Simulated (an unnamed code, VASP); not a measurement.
MgI2: VASP beside the unnamed code

The input INCAR:

```
SYSTEM = MgI2
ALGO     = Normal         ! electronic algorithm
EDIFF    = 1E-6           ! SCF threshold, eV
ENCUT    = 520            ! plane-wave cutoff, eV
GGA      = PE             ! functional
ISIF     = 2              ! what is computed and relaxed
ISMEAR   = -1             ! smearing method
LASPH    = .TRUE.         ! aspherical terms in the spheres
LCHARG   = .TRUE.         ! write CHGCAR
LELF     = .TRUE.         ! ELF
LREAL    = .FALSE.        ! projectors in reciprocal space
LVHAR    = .TRUE.       
LWAVE    = .FALSE.        ! write WAVECAR
NBANDS   = 15             ! bands
NELM     = 80             ! most SCF steps
PREC     = Accurate       ! precision mode
SIGMA    = 0.02           ! smearing width, eV
```

File KPOINTS:

```
k-points
0
G
  6 6 6
  0 0 0
```

Contents of POSCAR:

```
MgI2
1.0
    0.0000000000      3.7557205871      3.6772260268
    3.7557205871      0.0000000000      3.6772260268
    3.7557205871      3.7557205871      0.0000000000
Mg I
1 2
Direct
    0.0000000000      0.0000000000      0.0000000000
    0.2500000000      0.2500000000      0.2500000000
    0.7500000000      0.7500000000      0.7500000000
```

Input for the unnamed code:

```yaml
crystal:
  lattice:
    - [0.0, 3.7557205871, 3.6772260268]
    - [3.7557205871, 0.0, 3.6772260268]
    - [3.7557205871, 3.7557205871, 0.0]
  atoms:
    - { symbol: Mg, position: [0.0, 0.0, 0.0] }
    - { symbol: I, position: [0.25, 0.25, 0.25] }
    - { symbol: I, position: [0.75, 0.75, 0.75] }
kpoints:
  mp_grid: { grid: [6, 6, 6] }
  band_path:
    path:
      - [0.0, 0.0, 0.0]
      - [0.5, 0.0, 0.5]
      - [0.625, 0.25, 0.625]
      - [0.375, 0.375, 0.75]
      - [0.5, 0.5, 0.5]
      - [0.5, 0.25, 0.75]
    npoints: 1
hamiltonian:
  xc: pbe
scf:
  occupations: { method: fermi_dirac, width: 0.02 }
  n_extra_bands: 4
output:
  forces: true
  stress: true
  eigenvalues: true
```

Change from the starting cell: uniaxial_z strain -2.1%.

Alike in both runs: task single point; functional PBE; k mesh 6 × 6 × 6; occupations fermi-dirac, width 0.02 eV; no spin polarisation.

```csv
,VASP,unnamed code
version,VASP 6.6.1,unnamed code
potentials or method,"VASP PAW PBE potentials, release 64 (Mg, I)","plane waves, PAW"
plane-wave cutoff (eV),520,420
valence electrons in the cell,16,44
```

VASP gave:

* pressure (GPa): 0.8
* traceless stress, the component that is largest in VASP (GPa): 1.31

Task: What did the unnamed code give for the same quantities?

Result: Pressure (GPa): 0.9; traceless stress, the component that is largest in VASP (GPa): 1.31.

With one functional, cell and mesh, what is left measures potentials, basis and numerics. VASP's potentials hold 16 valence electrons a cell and the unnamed code's 44, so a difference there can come from the potentials and not from the codes.

Spin-orbit coupling is off throughout.
